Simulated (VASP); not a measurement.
Wanted: the native input for a VASP 6.6.1 run.

```yaml
Task: single point
Functional: PBE
Potentials_or_basis: VASP PAW PBE potentials, release 64 (Ta_pv, W_sv, N)
Cutoff: 520 eV
k_mesh: 8 × 8 × 8
Occupations: gaussian, width 0.1 eV
Spin: no spin polarisation
Dipole_correction: no
Further_INCAR_settings: ALGO = Normal; EDIFF = 1e-07; NBANDS = 38
```

The structure of TaW2N4 lies in POSCAR:

```
TaW2N4
1.0
    2.9857505877     -2.9169520812      0.0007750311
    2.9857505877      2.9169520812      0.0007750311
   -2.9544924834      0.0000000000      4.0852476825
Ta W N
1 2 4
Direct
    0.0000000000      0.0000000000      0.5000000000
    0.7275325680      0.2724674320      0.0000000000
    0.2724674320      0.7275325680      0.0000000000
    0.7571312641      0.7571312641      0.9735896241
    0.2428687359      0.2428687359      0.0264103759
    0.5000000000      0.0000000000      0.5000000000
    0.0000000000      0.5000000000      0.5000000000
```

These files were run (other wordings do the same):

INCAR

```
ALGO = Normal
EDIFF = 1E-7
ENCUT = 520
GGA = PE
ISIF = 2
ISMEAR = 0
LASPH = True
LCHARG = True
LELF = True
LREAL = False
LVHAR = True
LWAVE = False
NBANDS = 38
NELM = 60
PREC = Accurate
SIGMA = 0.1
```

KPOINTS

```
k-points
0
Gamma
  8 8 8
```

Potentials or basis: VASP PAW PBE potentials, release 64 (Ta_pv, W_sv, N).

The run is started by

```sh
$ cat potpaw_PBE.64/Ta_pv/POTCAR potpaw_PBE.64/W_sv/POTCAR potpaw_PBE.64/N/POTCAR > POTCAR
$ mpirun -np 1 vasp_std > vasp.out
```

Results of the run:

```
Pressure               : 23.7 GPa
Largest force          : 0.044 eV/Å
Band gap on the k mesh : zero (an odd number of electrons rules out a gap without spin polarisation)
```

Caveat: the cell stands under pressure; spin-orbit coupling is left out, which moves the levels of the heavy elements; an odd number of electrons without spin polarisation forces a metal; a magnetic or distorted state may lie lower.

Wall time 3 min on 1 thread of Intel(R) Xeon(R) 6975P-C (Granite Rapids), on a shared host, peak memory 0.46 GiB.
